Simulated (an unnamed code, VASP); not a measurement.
# CoSn3: VASP beside the unnamed code

The input INCAR:

```
PREC = Accurate ; ENCUT = 520
EDIFF = 1E-7 ; ISMEAR = 0
SIGMA = 0.1 ; LREAL = False
LASPH = True ; NELM = 150
ALGO = Normal ; ISIF = 2
LWAVE = False ; LCHARG = True
ISPIN = 2 ; MAGMOM = 0 0 0 0 0 0 2 -2
LORBIT = 11 ; LMAXMIX = 4
GGA = PE ; LVHAR = True
NBANDS = 65 ; KPAR = 4
```

File KPOINTS:

```
Automatic mesh
0
Gamma
  10 10 5
```

Contents of POSCAR:

```
CoSn3
1.0
    4.4922809632      0.0000000000      4.4922809632
    0.0000000000      4.4922809632      4.4922809632
    0.0000000000      0.0000000000      8.9845619264
Sn Co
6 2
Direct
    1.0000000000      0.5000000000      0.0000000000
    0.5000000000      1.0000000000      0.0000000000
    0.5000000000      0.5000000000      0.5000000000
    1.0000000000      0.5000000000      0.5000000000
    0.5000000000      1.0000000000      0.5000000000
    0.5000000000      0.5000000000      0.0000000000
    1.0000000000      1.0000000000      0.0000000000
    1.0000000000      1.0000000000      0.5000000000
```

Input for the unnamed code:

```yaml
crystal:
  lattice:
    - [4.4922809632, 0.0, 4.4922809632]
    - [0.0, 4.4922809632, 4.4922809632]
    - [0.0, 0.0, 8.9845619264]
  atoms:
    - { symbol: Sn, position: [1.0, 0.5, 0.0] }
    - { symbol: Sn, position: [0.5, 1.0, 0.0] }
    - { symbol: Sn, position: [0.5, 0.5, 0.5] }
    - { symbol: Co, position: [1.0, 1.0, 0.0], spin: 2.0 }
    - { symbol: Sn, position: [1.0, 0.5, 0.5] }
    - { symbol: Sn, position: [0.5, 1.0, 0.5] }
    - { symbol: Sn, position: [0.5, 0.5, 0.0] }
    - { symbol: Co, position: [1.0, 1.0, 0.5], spin: -2.0 }
basis:
  ecutwfc: 420
kpoints:
  mp_grid: { grid: [10, 10, 5] }
hamiltonian:
  xc: pbe
scf:
  occupations: { method: gaussian, width: 0.1 }
  lower_state_search: "off"
output:
  forces: true
  stress: true
  eigenvalues: true
  populations: true
magnetization:
  spin_polarized: true
```

Alike in both runs: task single point; functional PBE; k mesh 10 × 10 × 5; occupations gaussian, width 0.1 eV; collinear spin.

|  | VASP | unnamed code |
| --- | --- | --- |
| version | VASP 6.6.1 | unnamed code |
| potentials or method | VASP PAW PBE potentials, release 64 (Sn_d, Co) | scalar-relativistic, plane waves, PAW |
| plane-wave cutoff (eV) | 520 | 420 |
| valence electrons in the cell | 102 | 118 |

|  | VASP | unnamed code | unnamed code less VASP |
| --- | --- | --- | --- |
| gap on the k mesh at the Fermi level (eV) | none | none | - |
| pressure (GPa) | -0.1 | 0.0 | +0.09 |
| net moment per atom (μB) | 0.00 | 0.00 | 0.000 |
| size of the moment on the site where the two differ most (μB) | 1.51 | 1.56 | +0.043 |

Site moments also hang on the region over which each program counts them. A gap of «none» marks a metal or a gap that the smearing closes. VASP's potentials hold 102 valence electrons a cell and the unnamed code's 118, so a difference there can come from the potentials and not from the codes.

How long it took:

|  | VASP | unnamed code |
| --- | --- | --- |
| wall time | not given | 44 s |
| run on | 4 cores (one MPI rank each) | 1 thread |
| processor | AMD EPYC 9R45 (Zen 5) | Intel Xeon Platinum 8375C (Ice Lake) |
| launch command | `mpirun -np 4 vasp_std > vasp.out` | `dft run input.yaml --threads 1 --pin off --max-ram 2560MiB --backend cpu --events-out ev --progress --plain --runs-dir out` |

Each run was timed once on a host shared with other jobs, which can slow it. A time includes anything else that the run computed. The unnamed code was a development build.
